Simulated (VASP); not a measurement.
InP: single point with r2SCAN

InP, a slab with vacuum:

```
In P
1.0
     4.20248    0.00000    0.00000
    -2.10124    3.63946    0.00000
     0.00000    0.00000   28.00000
In P
1 1
Direct
  0.33333 0.66667 0.50900
  0.66667 0.33333 0.49100
```

```json
{"Program": "VASP 6.6.1", "Task": "single point", "Functional": "r2SCAN", "Potentials or basis": "VASP PAW PBE potentials, release 64 (In_d, P)", "Cutoff": "440 eV", "k mesh": "9 × 9 × 1", "Occupations": "gaussian, width 0.02 eV", "Spin": "no spin polarisation"}
```

```yaml
Largest_force: 0.157 eV/Å
Band_gap_on_the_k_mesh: 1.56 eV (least direct gap 1.73 eV)
```

Forces on the atoms (eV/Å):
```
In   0.000  0.000 -0.157
P    0.000  0.000  0.157
```

Levels at points of the mesh, in eV from the valence-band top:
```tsv
k point	band 6	band 7	band 8	band 9	band 10	band 11	band 12	band 13
(0.00, 0.00, 0.00)	-10.50	-2.02	-0.17	-0.17	1.56	3.94	5.00	5.39
```

Run time: 5.3 min on 1 thread of Intel Xeon 8481C, with other jobs on the host, peak memory 0.48 GiB.

Caveat: the PAW data sets were made with another functional, which shifts forces and pressure a little; spin-orbit coupling is left out, which moves the levels of the heavy elements.
